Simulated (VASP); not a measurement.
Wanted: the native input for a VASP 6.6.1 run.

```yaml
Task: single point
Functional: PBE
Dispersion: D3(BJ)
Potentials_or_basis: VASP PAW PBE potentials, release 64 (Al, Si)
Cutoff: 400 eV
k_mesh: 12 × 12 × 1
Occupations: gaussian, width 0.1 eV
Spin: no spin polarisation
Dipole_correction: yes
Further_INCAR_settings: ALGO = Normal; EDIFF = 1e-06; NBANDS = 16; NELMDL = -8
```

The structure of Al4Si lies in POSCAR:

```
Al4Si
1.0
    2.8162173067      0.0000000000      0.0000000000
   -1.4081086533      2.4389157302      0.0000000000
    0.0000000000      0.0000000000     25.8982954061
Al Si
4 1
Direct
    0.6666666667      0.3333333333      0.3282069289
    0.3333333333      0.6666666667      0.4169939231
    0.0000000000      0.0000000000      0.5069261756
    0.6666666667      0.3333333333      0.5964102413
    0.3333333333      0.6666666667      0.6810939120
```

These files were run (other wordings do the same):

INCAR

```
ALGO     = Normal         # electronic algorithm
DIPOL    = 0.5 0.5 0.506
EDIFF    = 1E-6           # SCF threshold, eV
ENCUT    = 400            # plane-wave cutoff, eV
GGA      = PE             # functional
GGA_COMPAT= False        
IDIPOL   = 3            
ISIF     = 2              # what is computed and relaxed
ISMEAR   = 0              # smearing method
IVDW     = 12             # dispersion correction
LASPH    = True           # aspherical terms in the spheres
LCHARG   = True           # write CHGCAR
LDIPOL   = True         
LELF     = True           # ELF
LREAL    = False          # projectors in reciprocal space
LVACPOTAV= True         
LVHAR    = True         
LWAVE    = False          # write WAVECAR
NBANDS   = 16             # bands
NELM     = 120            # most SCF steps
NELMDL   = -8           
PREC     = Accurate       # precision mode
SIGMA    = 0.1            # smearing width, eV
```

KPOINTS

```
k-points
0
Gamma
  12 12 1
```

Potentials or basis: VASP PAW PBE potentials, release 64 (Al, Si).

The run is started by

```console
$ cat potpaw_PBE.64/Al/POTCAR potpaw_PBE.64/Si/POTCAR > POTCAR
$ mpirun -np 1 vasp_std > vasp.out
```

Results of the run:

The largest force is 0.137 eV/Å and the band gap on the k mesh is zero (bands 8 and 9 overlap by 3.73 eV). The dispersion energy per atom is -0.288 eV.

Wall time 83 s on 1 thread of Intel Xeon 6975P-C (shared host), peak memory 0.24 GiB.
